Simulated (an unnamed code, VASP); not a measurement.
# Two plane-wave programs on WS2

The input POSCAR:

```
WS2
1.0
    3.1831225544      0.0000000000      0.0000000000
   -1.5915612772      2.7566649955      0.0000000000
    0.0000000000      0.0000000000     35.1805582101
W S
4 8
Direct
    0.3333333333      0.6666666667      0.5923166100
    0.3333333333      0.6666666667      0.2234000000
    0.6666666667      0.3333333333      0.7766000000
    0.6666666667      0.3333333333      0.4076833900
    0.3333333333      0.6666666667      0.8211496400
    0.3333333333      0.6666666667      0.4520236900
    0.6666666667      0.3333333333      0.6366210700
    0.6666666667      0.3333333333      0.2677418400
    0.3333333333      0.6666666667      0.7322581600
    0.3333333333      0.6666666667      0.3633789300
    0.6666666667      0.3333333333      0.5479763100
    0.6666666667      0.3333333333      0.1788503600
```

File INCAR.step1:

```
SYSTEM = WS2
PREC = Accurate ; ENCUT = 520
ISMEAR = -1 ; SIGMA = 0.05
LREAL = .False. ; LASPH = .True.
NELM = 100 ; NBANDS = 64
GGA = PE ; ALGO = Normal
EDIFF = 1E-4 ; LWAVE = .True.
LCHARG = .False.
```

Contents of INCAR.step2:

```
SYSTEM = WS2
PREC = Accurate ; ENCUT = 520
EDIFF = 1E-6 ; ISMEAR = -1
SIGMA = 0.05 ; LREAL = .False.
LASPH = .True. ; NELM = 100
ALGO = Normal ; ISIF = 2
LWAVE = .False. ; LCHARG = .True.
METAGGA = R2SCAN ; LMIXTAU = .True.
LELF = .True. ; LVHAR = .True.
NBANDS = 64 ; ISTART = 1
```

File KPOINTS:

```
regular mesh
0
Gamma
  7 7 1
  0 0 0
```

Contents of input.yaml:

```yaml
crystal:
  lattice:
    - [3.1831225544, 0.0, 0.0]
    - [-1.5915612772, 2.7566649955, 0.0]
    - [0.0, 0.0, 35.1805582101]
  atoms:
    - { symbol: W, position: [0.3333333333, 0.6666666667, 0.59231661] }
    - { symbol: W, position: [0.3333333333, 0.6666666667, 0.2234] }
    - { symbol: W, position: [0.6666666667, 0.3333333333, 0.7766] }
    - { symbol: W, position: [0.6666666667, 0.3333333333, 0.40768339] }
    - { symbol: S, position: [0.3333333333, 0.6666666667, 0.82114964] }
    - { symbol: S, position: [0.3333333333, 0.6666666667, 0.45202369] }
    - { symbol: S, position: [0.6666666667, 0.3333333333, 0.63662107] }
    - { symbol: S, position: [0.6666666667, 0.3333333333, 0.26774184] }
    - { symbol: S, position: [0.3333333333, 0.6666666667, 0.73225816] }
    - { symbol: S, position: [0.3333333333, 0.6666666667, 0.36337893] }
    - { symbol: S, position: [0.6666666667, 0.3333333333, 0.54797631] }
    - { symbol: S, position: [0.6666666667, 0.3333333333, 0.17885036] }
hamiltonian:
  xc: r2scan
  pseudopotentials: { kind: paw }
kpoints:
  mp_grid: { grid: [7, 7, 1] }
  band_path:
    path:
      - [[0.0, 0.0, 0.0], [0.5, 0.0, 0.0], [0.3333333333, 0.3333333333, 0.0], [0.0, 0.0, 0.0], [0.0, 0.0, 0.5], [0.5, 0.0, 0.5], [0.3333333333, 0.3333333333, 0.5], [0.0, 0.0, 0.5]]
      - [[0.5, 0.0, 0.5], [0.5, 0.0, 0.0]]
      - [[0.3333333333, 0.3333333333, 0.0], [0.3333333333, 0.3333333333, 0.5]]
    npoints: 10
scf:
  occupations: { method: fermi_dirac, width: 0.05 }
  n_extra_bands: 30
output:
  forces: true
  stress: true
  eigenvalues: true
  fatbands: true
```

Alike in both runs: functional r2SCAN; k mesh 7 × 7 × 1; occupations fermi-dirac, width 0.05 eV; no spin polarisation.

|  | VASP | unnamed code |
| --- | --- | --- |
| version | VASP 6.6.1 | unnamed code |
| potentials or method | VASP PAW PBE potentials, release 64 (W_sv, S) | unnamed-code PAW |
| plane-wave cutoff (eV) | 520 | 500 |
| valence electrons in the cell | 104 | 104 |
| task | single point | band structure |

|  | VASP | unnamed code | unnamed code less VASP |
| --- | --- | --- | --- |
| gap on the k mesh at the Fermi level (eV) | 1.54 | 1.53 | -0.008 |
| least direct gap on the mesh (eV) | 2.51 | 2.51 | -0.003 |
| rms of the force components (eV/Å) | 0.048 | 0.053 | +0.0047 |

VASP's potentials were made for PBE, not for r2SCAN. Atom by atom the forces differ by 0.010 eV/Å (rms over components).

Spin-orbit coupling is off throughout. Noted on the unnamed code's run: the k mesh misses the band edges, so the gap on the mesh is wider than the one along the path.

Time and hardware:

- unnamed code: 76 s of wall time on 4 threads of an Arm Neoverse V1, started by `dft run input.yaml --threads 4 --pin off --max-ram 11264MiB --backend cpu --events-out ev --progress --plain --runs-dir out`.

Each time is that of a single run on a shared host, so it is rough. A run may also have computed things that aren't shown. The unnamed code was a development build.
